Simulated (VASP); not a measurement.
# TiB2 (P6/mmm) in VASP: notebook

TiB2 is run at these levels: PBE; tasks: single point.

Everything below comes from runs of VASP 6.6.1. Logs are shortened: lines on timing, memory, paths and dates and some standing lists are left out, and cuts for length are marked.

## (1) The cell of the first run

The structure is hexagonal, space group P6/mmm (No. 191). Conventional cell: a = 3.032 Å, b = 3.032 Å, c = 3.224 Å, α = 90.00°, β = 90.00°, γ = 120.00°. Within 3.1 Å of Ti (site symmetry 6/mmm) lie 12 B at 2.38 Å and 6 Ti at 3.03 Å. Within 2.4 Å of B (site symmetry -6m2) lie 3 B at 1.75 Å and 6 Ti at 2.38 Å.

## (2) Single point, PBE

INCAR reads:

```
SYSTEM = TiB2
  ALGO = Normal
  EDIFF = 1E-6
  ENCUT = 500
  GGA = PE
  GGA_COMPAT = .FALSE.
  ISIF = 2
  ISMEAR = 0
  LASPH = .TRUE.
  LCHARG = .FALSE.
  LREAL = .FALSE.
  LWAVE = .FALSE.
  NBANDS = 16
  NELM = 120
  PREC = Accurate
  SIGMA = 0.1
```

KPOINTS reads:

```
k-points
0
G
  15 15 14
  0 0 0
```

POSCAR reads:

```
TiB2
1.0
    3.0316995362      0.0000000000      0.0000000000
   -1.5158497681      2.6255288150      0.0000000000
    0.0000000000      0.0000000000      3.2241685497
Ti B
1 2
Direct
    0.0000000000      0.0000000000      0.0000000000
    0.3333333333      0.6666666667      0.5000000000
    0.6666666667      0.3333333333      0.5000000000
```

Potentials or basis: VASP PAW PBE potentials, release 64 (Ti_sv, B).

Started as:

```sh
> cat potpaw_PBE.64/Ti_sv/POTCAR potpaw_PBE.64/B/POTCAR > POTCAR
> mpirun -np 1 vasp_std > vasp.out
```

OUTCAR:

```text
SYSTEM = TiB2
   EDIFF = 1E-6
   ENCUT = 500
   GGA = PE
   ISIF = 2
   ISMEAR = 0
   LASPH = .TRUE.
   LREAL = .FALSE.
   NELM = 120
   PREC = Accurate

 ion  position               nearest neighbor table
   1  0.000  0.000  0.000-   2 2.38   3 2.38   2 2.38   3 2.38   3 2.38   3 2.38   2 2.38   2 2.38
                             3 2.38   3 2.38   2 2.38   2 2.38
   2  0.333  0.667  0.500-   3 1.75   3 1.75   3 1.75   1 2.38   1 2.38   1 2.38   1 2.38   1 2.38
                             1 2.38
   3  0.667  0.333  0.500-   2 1.75   2 1.75   2 1.75   1 2.38   1 2.38   1 2.38   1 2.38   1 2.38
                             1 2.38

  LATTYP: Found a hexagonal cell.
 ALAT       =     3.0316995362
 C/A-ratio  =     1.0634855173

  Lattice vectors:

 A1 = (   3.0316995362,   0.0000000000,   0.0000000000)
 A2 = (  -1.5158497681,   2.6255288150,   0.0000000000)
 A3 = (   0.0000000000,   0.0000000000,   3.2241685497)

Analysis of symmetry for initial positions (statically):
=====================================================================
 Subroutine PRICEL returns:
 Original cell was already a primitive cell.

 Routine SETGRP: Setting up the symmetry group for a
 hexagonal supercell.

 Subroutine GETGRP returns: Found 24 space group operations
 (whereof 24 operations were pure point group operations)
 out of a pool of 24 trial point group operations.

The static configuration has the point symmetry D_6h.

Analysis of symmetry for dynamics (positions and initial velocities):
=====================================================================
 Subroutine PRICEL returns:
 Original cell was already a primitive cell.

 Routine SETGRP: Setting up the symmetry group for a
 hexagonal supercell.

 Subroutine GETGRP returns: Found 24 space group operations
 (whereof 24 operations were pure point group operations)
 out of a pool of 24 trial point group operations.

The dynamic configuration has the point symmetry D_6h.

 Subroutine INISYM returns: Found 24 space group operations
 (whereof 24 operations are pure point group operations),
 and found     1 'primitive' translations

----------------------------------------------------------------------------------------

                                     Primitive cell

  volume of cell :      25.6638

  direct lattice vectors                    reciprocal lattice vectors
     3.031699536  0.000000000  0.000000000     0.329847991  0.190437826  0.000000000
    -1.515849768  2.625528815  0.000000000     0.000000000  0.380875652  0.000000000
     0.000000000  0.000000000  3.224168550     0.000000000  0.000000000  0.310157482

  length of vectors
     3.031699536  3.031699536  3.224168550     0.380875652  0.380875652  0.310157482

  position of ions in fractional coordinates (direct lattice)
     0.000000000  0.000000000  0.000000000
     0.333333333  0.666666667  0.500000000
     0.666666667  0.333333333  0.500000000

  ion indices of the primitive-cell ions
   primitive index   ion index
                 1           1
                 2           2
                 3           3

----------------------------------------------------------------------------------------

 KPOINTS: k-points

Automatic generation of k-mesh.
 Grid dimensions read from file:
 generate k-points for:   15   15   14

 Generating k-lattice:

  Cartesian coordinates                     Fractional coordinates (reciprocal lattice)
     0.021989866  0.012695855  0.000000000     0.066666667 -0.000000000  0.000000000
     0.000000000  0.025391710  0.000000000     0.000000000  0.066666667  0.000000000
     0.000000000  0.000000000  0.022154106     0.000000000  0.000000000  0.071428571

  Length of vectors
     0.025391710  0.025391710  0.022154106

  Shift w.r.t. Gamma in fractional coordinates (k-lattice)
     0.000000000  0.000000000  0.000000000

 Subroutine IBZKPT returns following result:
 ===========================================

 Found    216 irreducible k-points:

 Following reciprocal coordinates:
            Coordinates               Weight
  0.000000  0.000000  0.000000      1.000000
  0.066667  0.000000  0.000000      6.000000
  0.133333  0.000000  0.000000      6.000000
  0.200000  0.000000  0.000000      6.000000
  0.266667  0.000000  0.000000      6.000000
  0.333333  0.000000  0.000000      6.000000
[... 16 lines left out ...]
  0.333333  0.200000  0.000000     12.000000
  0.400000  0.200000  0.000000      6.000000
 [... further k-points ...]
   k-points           NKPTS =    216   k-points in BZ     NKDIM =    216   number of bands    NBANDS=     16
   number of dos      NEDOS =    301   number of ions     NIONS =      3
   total plane-waves  NPLWV =  13824
   dimension x,y,z NGX =    24 NGY =   24 NGZ =   24
   dimension x,y,z NGXF=    48 NGYF=   48 NGZF=   48
   ions per type =               1   2
   NGX,Y,Z   is equivalent  to a cutoff of  13.16, 13.16, 12.37 a.u.
   NGXF,Y,Z  is equivalent  to a cutoff of  26.32, 26.32, 24.75 a.u.
 SYSTEM =  TiB2
   PREC   = accura    normal or accurate (medium, high low for compatibility)
   ISTART =      0    job   : 0-new  1-cont  2-samecut
   ICHARG =      2    charge: 1-file 2-atom 10-const
   ISPIN  =      1    spin polarized calculation?
   LNONCOLLINEAR =      F non collinear calculations
   LSORBIT =      F    spin-orbit coupling
   LASPH  =      T    aspherical Exc in radial PAW
   ENCUT  =  500.0 eV  36.75 Ry    6.06 a.u.   5.53  5.53  5.88*2*pi/ulx,y,z
   NELM   =    120;   NELMIN=  2; NELMDL= -5     # of ELM steps
   EDIFF  = 0.1E-05   stopping-criterion for ELM
   LREAL  =      F    real-space projection
   EDIFFG = 0.1E-04   stopping-criterion for IOM
   NSW    =      0    number of steps for IOM
   IBRION =     -1    ionic relax: 0-MD 1-quasi-New 2-CG
   NFREE  =      0    steps in history (QN), initial steepest desc. (CG)
   ISIF   =      2    stress and relaxation
   ISYM   =      2    0-nonsym 1-usesym 2-fastsym
   POTIM  = 0.5000    time-step for ionic-motion
   TEBEG  =    0.0;   TEEND  =   0.0 temperature during run
   PSTRESS=    0.0 pullay stress
   NELECT =      18.0000    total number of electrons
   NUPDOWN=      -1.0000    fix difference up-down
   EMIN   =  10.00;   EMAX   =-10.00  energy-range for DOS
   EFERMI =   0.00;   METHOD = LEGACY
   ISMEAR =     0;   SIGMA  =   0.10  broadening in eV -4-tet -1-fermi 0-gaus
   EFERMI_NEDOS =   21; number of points for ismear=-14 and -15
   IALGO  =     38    algorithm
   IMIX   =      4    mixing-type and parameters
     AMIX     =   0.40;   BMIX     =  1.00
     AMIX_MAG =   1.60;   BMIX_MAG =  1.00
  volume/ion in A,a.u.               =       8.55        57.73
  Fermi-wavevector in a.u.,A,eV,Ry     =   1.454539  2.748681 28.785633  2.115684
  Thomas-Fermi vector in A             =   2.571678
   LORBIT       =      0    0 simple, 1 ext, 2 COOP (PROOUT), +10 PAW based schemes
   GGA     = PE    functional components
   LHFCALC =     F    Hartree Fock is set to
   AEXX    =    0.0000 exact exchange contribution
   IVDW    =     0    specifies the selected vdW correction
   LEPSILON=     F    determine dielectric tensor
   LRPA    =     F    only Hartree local field effects (RPA)
 non-spin polarized calculation
 Gauss-broadening in eV      SIGMA  =   0.10
  energy-cutoff  :      500.00
  volume of cell :       25.66
 maximum number of plane-waves:       678
 NGX is ok and might be reduce to    24

 number of electron      18.0000001 magnetization

 Free energy of the ion-electron system (eV)
  ---------------------------------------------------
  ext. energy  EPLUGINS =         0.00000000
  ---------------------------------------------------
  free energy    TOTEN  =       -24.42984616 eV

  energy without entropy =      -24.42796616  energy(sigma->0) =      -24.42890616

 E-fermi :  10.0238     XC(G=0): -12.7676

 val. band max:        9.9788741004   @ k =   0.2667   0.2000   0.0000
 cond. band min:      10.0240676294   @ k =   0.2000   0.2000   0.1429
 fundamental gap:      0.0451935290
 Fermi energy:        10.0237964704

 k-point     1 :       0.0000    0.0000    0.0000
  band No.  band energies     occupation
      1     -46.9593      2.00000
      2     -23.3109      2.00000
      3     -22.9972      2.00000
      4     -22.9972      2.00000
      5      -3.5080      2.00000
      6       7.3814      2.00000
[... 8 lines left out ...]
     15      15.7445      0.00000
     16      16.8789      0.00000

 k-point     2 :       0.0667    0.0000    0.0000
  band No.  band energies     occupation
      1     -46.9570      2.00000
      2     -23.3080      2.00000
      3     -23.0151      2.00000
      4     -23.0013      2.00000
      5      -3.4224      2.00000
      6       7.1317      2.00000
[... 8 lines left out ...]
     15      16.2895      0.00000
     16      17.1489      0.00000

 k-point     3 :       0.1333    0.0000    0.0000
  band No.  band energies     occupation
      1     -46.9504      2.00000
      2     -23.2996      2.00000
      3     -23.0653      2.00000
      4     -23.0127      2.00000
      5      -3.1688      2.00000
      6       6.4565      2.00000
[... 8 lines left out ...]
     15      17.4688      0.00000
     16      17.9675      0.00000

 k-point     4 :       0.2000    0.0000    0.0000
  band No.  band energies     occupation
      1     -46.9408      2.00000
      2     -23.2873      2.00000
      3     -23.1386      2.00000
      4     -23.0294      2.00000
      5      -2.7560      2.00000
      6       5.5184      2.00000
[... 8 lines left out ...]
     15      17.8315      0.00000
     16      18.9369      0.00000
[... 324 lines left out ...]
 k-point    22 :       0.2667    0.2000    0.0000
  band No.  band energies     occupation
      1     -46.9085      2.00000
      2     -23.3194      2.00000
      3     -23.2463      2.00000
      4     -23.1436      2.00000
      5      -0.6180      2.00000
      6       3.0247      2.00000
[... 8 lines left out ...]
     15      18.5899      0.00000
     16      19.8299      0.00000

 k-point    23 :       0.3333    0.2000    0.0000
  band No.  band energies     occupation
      1     -46.9031      2.00000
      2     -23.3424      2.00000
      3     -23.2395      2.00000
      4     -23.1689      2.00000
      5       0.2189      2.00000
      6       2.1004      2.00000
[... 8 lines left out ...]
     15      18.7145      0.00000
     16      19.8878      0.00000

 k-point    24 :       0.4000    0.2000    0.0000
  band No.  band energies     occupation
      1     -46.9012      2.00000
      2     -23.3501      2.00000
      3     -23.2371      2.00000
      4     -23.1782      2.00000
      5       1.0803      2.00000
      6       1.1976      2.00000
[... 8 lines left out ...]
     15      18.7832      0.00000
     16      19.9024      0.00000

 [... further k-points ...]

------------------------ aborting loop because EDIFF is reached ----------------------------------------

  FORCE on cell =-STRESS in cart. coord.  units (eV):
  Direction    XX          YY          ZZ          XY          YZ          ZX
  --------------------------------------------------------------------------------------
  -------------------------------------------------------------------------------------
  Total        0.0494387      0.0494387      0.0306664      0.0000000      0.0000000      0.0000000
  in kB        3.0864328      3.0864328      1.9144907      0.0000000      0.0000000      0.0000000
  external PRESSURE =       2.6957854 kB  Pullay stress =       0.0000000 kB

 VOLUME and BASIS-vectors are now :
 -----------------------------------------------------------------------------
  energy-cutoff  :      500.00
  volume of cell :       25.66
      direct lattice vectors                 reciprocal lattice vectors
     3.031699536  0.000000000  0.000000000     0.329847991  0.190437826  0.000000000
    -1.515849768  2.625528815  0.000000000     0.000000000  0.380875652  0.000000000
     0.000000000  0.000000000  3.224168550     0.000000000  0.000000000  0.310157482

 POSITION                                       TOTAL-FORCE (eV/Angst)
 -----------------------------------------------------------------------------------
      0.00000      0.00000      0.00000        -0.000000      0.000000      0.000000
     -0.00000      1.75035      1.61208         0.000000      0.000000     -0.000000
      1.51585      0.87518      1.61208        -0.000000     -0.000000      0.000000
 -----------------------------------------------------------------------------------
    total drift:                               -0.000000      0.000000      0.000000

  FREE ENERGIE OF THE ION-ELECTRON SYSTEM (eV)
  ---------------------------------------------------
  free  energy   TOTEN  =       -24.4298461618 eV

  energy  without entropy=      -24.4279661599  energy(sigma->0) =      -24.42890616
```

It took 58 s on 1 thread of Intel Xeon 8481C, shared host; peak memory 0.2 GiB.

What came out:

* Free energy: -24.4298 eV
* Pressure: 0.3 GPa
* Band gap on the k mesh: zero (bands 9 and 10 overlap by 0.60 eV)

## (3) Single point, PBE

INCAR reads:

```
ALGO = Normal ; EDIFF = 1E-6
ENCUT = 500 ; GGA = PE
GGA_COMPAT = False ; ISIF = 2
ISMEAR = 0 ; LASPH = True
LCHARG = False ; LREAL = False
LWAVE = False ; NBANDS = 16
NELM = 120 ; PREC = Accurate
SIGMA = 0.1
```

KPOINTS reads:

```
k-points
0
Gamma
  18 18 14
```

POSCAR is that of step 2.

Potentials or basis: VASP PAW PBE potentials, release 64 (Ti_sv, B).

Started as:

```sh
> cat potpaw_PBE.64/Ti_sv/POTCAR potpaw_PBE.64/B/POTCAR > POTCAR
> mpirun -np 1 vasp_std > vasp.out
```

Run time: 78 s. Hardware: 1 thread of Intel Xeon 8481C, shared host; peak memory 0.23 GiB.

The run converged. Its results:

```yaml
Free_energy: -24.4303 eV
Pressure: 0.3 GPa
Band_gap_on_the_k_mesh: zero (bands 9 and 10 overlap by 0.60 eV)
```

Levels at points of the mesh, in eV from the Fermi level:
```csv
k point,band 6,band 7,band 8,band 9,band 10,band 11,band 12,band 13
"(0.00, 0.00, 0.00)",-2.66,-2.66,-2.35,-2.15,1.84,1.84,3.62,3.62
"(0.50, 0.00, 0.00)",-9.29,-3.32,-3.25,-2.31,1.29,2.69,3.16,3.33
"(0.00, 0.00, 0.50)",-7.65,-0.61,-0.61,-0.24,-0.24,0.39,0.39,1.61
"(0.50, 0.00, 0.50)",-7.59,-4.69,-3.87,-3.19,2.44,2.87,4.42,4.53
```

The gap in the log of VASP goes by the Fermi energy; the results here count the filled bands.